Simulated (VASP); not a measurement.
# TiSi (C2/m) in VASP: single point with LDA

Aim: the single point of TiSi with LDA.

Program: VASP 6.6.1. These are calculated values, not measurements. Logs are shortened: lines on timing, memory, paths and dates and some standing lists are left out, and cuts for length are marked.

## Step 1: The cell of the first run

It takes space group C2/m (No. 12, monoclinic). The conventional cell has a = 3.633 Å, b = 4.235 Å, c = 3.805 Å, α = 90.00°, β = 92.86°, γ = 90.00°. Ti (site symmetry 2/m) has 8 Si at 2.56 to 2.85 Å and 4 Ti at 2.79 Å within 3.4 Å. Within 3.4 Å of Si (site symmetry 2/m) lie 8 Ti at 2.56 to 2.85 Å and 4 Si at 2.79 Å.

## Step 2: Single point, LDA (strain -0.0500 x Voigt [0, 0, 0, 0, 1, 0])

INCAR

```
ALGO     = Normal         # electronic algorithm
EDIFF    = 1E-7           # SCF threshold, eV
ENCUT    = 520            # plane-wave cutoff, eV
ISIF     = 2              # what is computed and relaxed
ISMEAR   = 0              # smearing method
LASPH    = True           # aspherical terms in the spheres
LCHARG   = False          # write CHGCAR
LREAL    = False          # projectors in reciprocal space
LWAVE    = False          # write WAVECAR
NBANDS   = 15             # bands
NELM     = 100            # most SCF steps
PREC     = Accurate       # precision mode
SIGMA    = 0.15           # smearing width, eV
```

KPOINTS

```
k-points
0
Gamma
  18 18 12
```

POSCAR

```
TiSi
1.0
    1.8161780000     -2.1176240000     -0.0454044500
    1.8161780000      2.1176240000     -0.0454044500
   -0.0950983500      0.0000000000      3.8039340000
Ti Si
1 1
Direct
    0.5000000000      0.5000000000      0.0000000000
    0.0000000000      0.0000000000      0.5000000000
```

Potentials or basis: VASP PAW LDA potentials, release 64 (Ti_sv, Si).

On the command line:

```bash
> cat potpaw_LDA.64/Ti_sv/POTCAR potpaw_LDA.64/Si/POTCAR > POTCAR
> mpirun -np 1 vasp_std > vasp.out
```

OUTCAR:

```text
EDIFF = 1E-7
   ENCUT = 520
   ISIF = 2
   ISMEAR = 0
   LASPH = True
   LREAL = False
   NELM = 100
   PREC = Accurate

 ion  position               nearest neighbor table
   1  0.500  0.500  0.000-   2 2.56   2 2.56   2 2.70   2 2.70   2 2.85   2 2.85   2 2.85   2 2.85

   2  0.000  0.000  0.500-   1 2.56   1 2.56   1 2.70   1 2.70   1 2.85   1 2.85   1 2.85   1 2.85

  LATTYP: Found a base centered monoclinic cell.
 ALAT       =     3.6334909339
 B/A-ratio  =     1.1656140271
 C/A-ratio  =     1.0472360088
 COS(beta)  =    -0.0499687695

  Lattice vectors:

 A1 = (   1.8161780000,  -2.1176240000,  -0.0454044500)
 A2 = (   1.8161780000,   2.1176240000,  -0.0454044500)
 A3 = (  -0.0950983500,   0.0000000000,   3.8039340000)

Analysis of symmetry for initial positions (statically):
=====================================================================
 Subroutine PRICEL returns:
 Original cell was already a primitive cell.

 Routine SETGRP: Setting up the symmetry group for a
 base centered monoclinic supercell.

 Subroutine GETGRP returns: Found  4 space group operations
 (whereof  4 operations were pure point group operations)
 out of a pool of  4 trial point group operations.

The static configuration has the point symmetry C_2h.

Analysis of symmetry for dynamics (positions and initial velocities):
=====================================================================
 Subroutine PRICEL returns:
 Original cell was already a primitive cell.

 Routine SETGRP: Setting up the symmetry group for a
 base centered monoclinic supercell.

 Subroutine GETGRP returns: Found  4 space group operations
 (whereof  4 operations were pure point group operations)
 out of a pool of  4 trial point group operations.

The dynamic configuration has the point symmetry C_2h.

 Subroutine INISYM returns: Found  4 space group operations
 (whereof  4 operations are pure point group operations),
 and found     1 'primitive' translations

----------------------------------------------------------------------------------------

                                     Primitive cell

  volume of cell :      29.2414

  direct lattice vectors                    reciprocal lattice vectors
     1.816178000 -2.117624000 -0.045404450     0.275475584 -0.236113682  0.006886890
     1.816178000  2.117624000 -0.045404450     0.275475584  0.236113682  0.006886890
    -0.095098350  0.000000000  3.803934000     0.006576254  0.000000000  0.263050145

  length of vectors
     2.790142559  2.790142559  3.805122544     0.362882760  0.362882760  0.263132335

  position of ions in fractional coordinates (direct lattice)
     0.500000000  0.500000000  1.000000000
     1.000000000  1.000000000  0.500000000

  ion indices of the primitive-cell ions
   primitive index   ion index
                 1           1
                 2           2

----------------------------------------------------------------------------------------

 KPOINTS: k-points

Automatic generation of k-mesh.
 Grid dimensions read from file:
 generate k-points for:   18   18   12

 Generating k-lattice:

  Cartesian coordinates                     Fractional coordinates (reciprocal lattice)
     0.015304199 -0.013117427  0.000382605     0.055555556  0.000000000 -0.000000000
     0.015304199  0.013117427  0.000382605     0.000000000  0.055555556 -0.000000000
     0.000548021  0.000000000  0.021920845     0.000000000  0.000000000  0.083333333

  Length of vectors
     0.020160153  0.020160153  0.021927695

  Shift w.r.t. Gamma in fractional coordinates (k-lattice)
     0.000000000  0.000000000  0.000000000

 Subroutine IBZKPT returns following result:
 ===========================================

 Found   1037 irreducible k-points:

 Following reciprocal coordinates:
            Coordinates               Weight
  0.000000  0.000000  0.000000      1.000000
  0.055556  0.000000 -0.000000      4.000000
  0.111111  0.000000 -0.000000      4.000000
  0.166667  0.000000  0.000000      4.000000
  0.222222  0.000000  0.000000      4.000000
  0.277778  0.000000  0.000000      4.000000
[... 16 lines left out ...]
 -0.277778  0.055556  0.000000      4.000000
 -0.222222  0.055556  0.000000      4.000000
 [... further k-points ...]
   k-points           NKPTS =   1037   k-points in BZ     NKDIM =   1037   number of bands    NBANDS=     15
   number of dos      NEDOS =    301   number of ions     NIONS =      2
   total plane-waves  NPLWV =  16128
   dimension x,y,z NGX =    24 NGY =   24 NGZ =   28
   dimension x,y,z NGXF=    48 NGYF=   48 NGZF=   56
   ions per type =               1   1
   NGX,Y,Z   is equivalent  to a cutoff of  14.30, 14.30, 12.23 a.u.
   NGXF,Y,Z  is equivalent  to a cutoff of  28.60, 28.60, 24.47 a.u.
 SYSTEM =  unknown system
   PREC   = accura    normal or accurate (medium, high low for compatibility)
   ISTART =      0    job   : 0-new  1-cont  2-samecut
   ICHARG =      2    charge: 1-file 2-atom 10-const
   ISPIN  =      1    spin polarized calculation?
   LNONCOLLINEAR =      F non collinear calculations
   LSORBIT =      F    spin-orbit coupling
   LASPH  =      T    aspherical Exc in radial PAW
   ENCUT  =  520.0 eV  38.22 Ry    6.18 a.u.   5.19  5.19  7.08*2*pi/ulx,y,z
   NELM   =    100;   NELMIN=  2; NELMDL= -5     # of ELM steps
   EDIFF  = 0.1E-06   stopping-criterion for ELM
   LREAL  =      F    real-space projection
   EDIFFG = 0.1E-05   stopping-criterion for IOM
   NSW    =      0    number of steps for IOM
   IBRION =     -1    ionic relax: 0-MD 1-quasi-New 2-CG
   NFREE  =      0    steps in history (QN), initial steepest desc. (CG)
   ISIF   =      2    stress and relaxation
   ISYM   =      2    0-nonsym 1-usesym 2-fastsym
   POTIM  = 0.5000    time-step for ionic-motion
   TEBEG  =    0.0;   TEEND  =   0.0 temperature during run
   PSTRESS=    0.0 pullay stress
   NELECT =      16.0000    total number of electrons
   NUPDOWN=      -1.0000    fix difference up-down
   EMIN   =  10.00;   EMAX   =-10.00  energy-range for DOS
   EFERMI =   0.00;   METHOD = LEGACY
   ISMEAR =     0;   SIGMA  =   0.15  broadening in eV -4-tet -1-fermi 0-gaus
   EFERMI_NEDOS =   21; number of points for ismear=-14 and -15
   IALGO  =     38    algorithm
   IMIX   =      4    mixing-type and parameters
     AMIX     =   0.40;   BMIX     =  1.00
     AMIX_MAG =   1.60;   BMIX_MAG =  1.00
  volume/ion in A,a.u.               =      14.62        98.67
  Fermi-wavevector in a.u.,A,eV,Ry     =   1.339004  2.530351 24.394322  1.792932
  Thomas-Fermi vector in A             =   2.467430
   LORBIT       =      0    0 simple, 1 ext, 2 COOP (PROOUT), +10 PAW based schemes
   GGA     = CA    functional components
   LHFCALC =     F    Hartree Fock is set to
   AEXX    =    0.0000 exact exchange contribution
   IVDW    =     0    specifies the selected vdW correction
   LEPSILON=     F    determine dielectric tensor
   LRPA    =     F    only Hartree local field effects (RPA)
 non-spin polarized calculation
 Gauss-broadening in eV      SIGMA  =   0.15
  energy-cutoff  :      520.00
  volume of cell :       29.24
 maximum number of plane-waves:       801
 NGX is ok and might be reduce to    24
   NGX = 11   NGY = 11   NGZ = 15

 number of electron      16.0000007 magnetization

 Free energy of the ion-electron system (eV)
  ---------------------------------------------------
  ext. energy  EPLUGINS =         0.00000000
  ---------------------------------------------------
  free energy    TOTEN  =       -15.70135157 eV

  energy without entropy =      -15.68819993  energy(sigma->0) =      -15.69477575

 E-fermi :   9.9601     XC(G=0): -11.9275

 val. band max:        9.9551669213   @ k =  -0.3889   0.2222   0.2500
 cond. band min:       9.9611353042   @ k =  -0.3889  -0.4444   0.1667
 fundamental gap:      0.0059683829
 Fermi energy:         9.9600890732

 k-point     1 :       0.0000    0.0000    0.0000
  band No.  band energies     occupation
      1     -46.0416      2.00000
      2     -22.8349      2.00000
      3     -22.4172      2.00000
      4     -22.3055      2.00000
      5      -1.6667      2.00000
      6       7.5879      2.00000
      7       8.3914      2.00000
      8       8.8504      2.00000
      9      11.5808      0.00000
     10      12.2288      0.00000
     11      12.8090      0.00000
     12      15.1221      0.00000
     13      15.9039      0.00000
     14      16.3219      0.00000
     15      18.5118      0.00000

 k-point     2 :       0.0556    0.0000   -0.0000
  band No.  band energies     occupation
      1     -46.0394      2.00000
      2     -22.8327      2.00000
      3     -22.4255      2.00000
      4     -22.3137      2.00000
      5      -1.6046      2.00000
      6       7.6373      2.00000
      7       8.3427      2.00000
      8       8.8533      2.00000
      9      11.6420      0.00000
     10      12.2380      0.00000
     11      12.7327      0.00000
     12      14.7694      0.00000
     13      15.7695      0.00000
     14      16.3565      0.00000
     15      18.9335      0.00000

 k-point     3 :       0.1111    0.0000   -0.0000
  band No.  band energies     occupation
      1     -46.0331      2.00000
      2     -22.8264      2.00000
      3     -22.4576      2.00000
      4     -22.3290      2.00000
      5      -1.4195      2.00000
      6       7.7720      2.00000
      7       8.2111      2.00000
      8       8.8331      2.00000
      9      11.8012      0.00000
     10      12.2740      0.00000
     11      12.5405      0.00000
     12      13.8523      0.00000
     13      15.8666      0.00000
     14      16.3802      0.00000
     15      19.6002      0.00000
[... 343 lines left out ...]
 k-point    23 :      -0.2778    0.0556    0.0000
  band No.  band energies     occupation
      1     -45.9970      2.00000
      2     -22.7916      2.00000
      3     -22.6969      2.00000
      4     -22.3484      2.00000
      5      -0.1985      2.00000
      6       7.3736      2.00000
      7       7.7100      2.00000
      8       8.7693      2.00000
      9      11.5411      0.00000
     10      11.8889      0.00000
     11      12.3983      0.00000
     12      13.4062      0.00000
     13      16.1599      0.00000
     14      17.2617      0.00000
     15      20.2074      0.00000

 k-point    24 :      -0.2222    0.0556    0.0000
  band No.  band energies     occupation
      1     -46.0098      2.00000
      2     -22.8037      2.00000
      3     -22.6019      2.00000
      4     -22.3526      2.00000
      5      -0.7102      2.00000
      6       7.8534      2.00000
      7       8.0543      2.00000
      8       8.6657      2.00000
      9      11.6905      0.00000
     10      11.8216      0.00000
     11      12.3949      0.00000
     12      13.0905      0.00000
     13      16.2786      0.00000
     14      16.7464      0.00000
     15      20.3602      0.00000

 [... further k-points ...]
[... 5 lines left out ...]
  --------------------------------------------------------------------------------------
  -------------------------------------------------------------------------------------
  Total       -1.2508586     -1.3997967     -1.2244855      0.0000000      0.0000000      1.3049746
  in kB      -68.5362096    -76.6967263    -67.0911941      0.0000000      0.0000000     71.5013006
  external PRESSURE =     -70.7747100 kB  Pullay stress =       0.0000000 kB

 VOLUME and BASIS-vectors are now :
 -----------------------------------------------------------------------------
  energy-cutoff  :      520.00
  volume of cell :       29.24
      direct lattice vectors                 reciprocal lattice vectors
     1.816178000 -2.117624000 -0.045404450     0.275475584 -0.236113682  0.006886890
     1.816178000  2.117624000 -0.045404450     0.275475584  0.236113682  0.006886890
    -0.095098350  0.000000000  3.803934000     0.006576254  0.000000000  0.263050145

 POSITION                                       TOTAL-FORCE (eV/Angst)
 -----------------------------------------------------------------------------------
      1.81618      0.00000     -0.04540         0.000000      0.000000      0.000000
     -0.04755      0.00000      1.90197        -0.000000      0.000000      0.000000
 -----------------------------------------------------------------------------------
    total drift:                               -0.000000     -0.000000     -0.000000

  FREE ENERGIE OF THE ION-ELECTRON SYSTEM (eV)
  ---------------------------------------------------
  free  energy   TOTEN  =       -15.7013515738 eV

  energy  without entropy=      -15.6881999301  energy(sigma->0) =      -15.69477575
```

It took 3.2 min on 1 thread of Intel Xeon Platinum 8488C (Sapphire Rapids), shared host; peak memory 0.52 GiB.

What came out:

```yaml
Free_energy: -15.7014 eV
Pressure: -7.1 GPa
Band_gap_on_the_k_mesh: zero (band 8 reaches 10.62 eV, above the bottom of band 9 at 9.07 eV)
```

Stress tensor (GPa, compression positive):
```
-6.85  0.00  7.15
 0.00 -7.67  0.00
 7.15  0.00 -6.71
```

Levels at points of the mesh, in eV from the Fermi level:
```
           k point  band 5  band 6  band 7  band 8  band 9  band 10  band 11  band 12
(0.00, 0.00, 0.00)  -11.63   -2.37   -1.57   -1.11    1.62     2.27     2.85     5.16
(0.50, 0.00, 0.00)   -7.55   -6.24   -2.84   -0.83    1.61     2.29     4.25     4.62
(0.50, 0.50, 0.00)   -5.78   -3.67   -1.44   -1.25   -0.86    -0.36     2.85     3.16
(0.00, 0.00, 0.50)  -10.27   -6.39   -0.83    0.33    0.82     1.67     2.92     7.03
(0.50, 0.00, 0.50)   -7.87   -4.71   -2.48   -1.69    1.33     1.76     1.85     3.29
(0.50, 0.50, 0.50)   -4.79   -3.80   -3.33   -3.12    2.09     2.68     2.70     4.05
```

Caveat: the cell differs from its parent crystal (strain -0.0500 x Voigt [0, 0, 0, 0, 1, 0]).
